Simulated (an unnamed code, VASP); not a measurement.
# In in VASP and in the unnamed code

The input INCAR:

```
SYSTEM = In
PREC = Accurate
ENCUT = 520
EDIFF = 1E-6
ISMEAR = 0
SIGMA = 0.15
LREAL = .FALSE.
LASPH = .TRUE.
NELM = 60
ALGO = Fast
ISIF = 2
LWAVE = .FALSE.
LCHARG = .FALSE.
GGA = PE
NBANDS = 12
```

KPOINTS

```
Automatic mesh
0
G
  18 18 18
  0 0 0
```

The input POSCAR:

```
In
1.0
   -1.7177366470      1.7177366470      2.2246466866
    1.7177366470     -1.7177366470      2.2246466866
    1.6724772910      1.6724772910     -2.2246466866
In
1
Direct
    0.0000000000      0.0000000000      0.0000000000
```

Input for the unnamed code:

```yaml
crystal:
  lattice:
    - [-1.717736647, 1.717736647, 2.2246466866]
    - [1.717736647, -1.717736647, 2.2246466866]
    - [1.672477291, 1.672477291, -2.2246466866]
  atoms:
    - { symbol: In, position: [0.0, 0.0, 0.0] }
basis:
  ecutwfc: 420
kpoints:
  mp_grid: { grid: [18, 18, 18] }
hamiltonian:
  xc: pbe
scf:
  occupations: { method: gaussian, width: 0.15 }
output:
  forces: true
  stress: true
  eigenvalues: true
```

Change from the starting cell: engineering shear strain xy -0.0267, normal strain along z -0.0700.

Alike in both runs: task single point; functional PBE; k mesh 18 × 18 × 18; occupations gaussian, width 0.15 eV; no spin polarisation.

|  | VASP | unnamed code |
| --- | --- | --- |
| version | VASP 6.6.1 | unnamed code |
| potentials or method | VASP PAW PBE potentials, release 64 (In_d) | scalar-relativistic, plane waves, PAW |
| plane-wave cutoff (eV) | 520 | 420 |
| valence electrons in the cell | 13 | 13 |

|  | VASP | unnamed code | unnamed code less VASP |
| --- | --- | --- | --- |
| gap on the k mesh at the Fermi level (eV) | none | none | - |
| pressure (GPa) | 3.0 | 3.1 | +0.08 |
| traceless stress, the component that is largest in VASP (GPa) | -0.18 | -0.18 | 0.000 |

A gap of «none» marks a metal or a gap that the smearing closes.

How long it took:

- unnamed code: 15 s of wall time on 1 thread of an Arm Neoverse V1, started by `dft run input.yaml --threads 1 --pin off --max-ram 2048MiB --backend cpu --events-out ev --progress --plain --runs-dir out`.

Each time is that of a single run on a host shared with other jobs, which can slow it. A time includes anything else that the run computed. The unnamed code was a development build. These times show the scale of the cost.
